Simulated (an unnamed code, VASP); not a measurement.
**One calculation of Nb, two programs**

```
Nb
1.0
    -1.68560    1.68560    1.68560
     1.68560   -1.68560    1.68560
     1.68560    1.68560   -1.68560
Nb
1
Direct
  0.00000 0.00000 0.00000
```

Alike in both runs: task single point; functional LDA; k mesh 22 × 22 × 22; occupations fermi-dirac, width 0.1 eV; no spin polarisation.

```csv
,VASP,unnamed code
version,VASP 6.6.1,unnamed code
potentials or method,"VASP PAW LDA potentials, release 64 (Nb_sv), cutoff 520 eV","plane waves (420 eV) with PAW, scalar-relativistic"
valence electrons in the cell,13,13
```

The unnamed code gave:

```
pressure (GPa) : -17.2
```

**Question.** What did VASP give for the same quantities?

**Answer.** Pressure (GPa): -17.3.

LDA's correlation is that of Perdew and Zunger in VASP and of Perdew and Wang (1992) in the unnamed code.
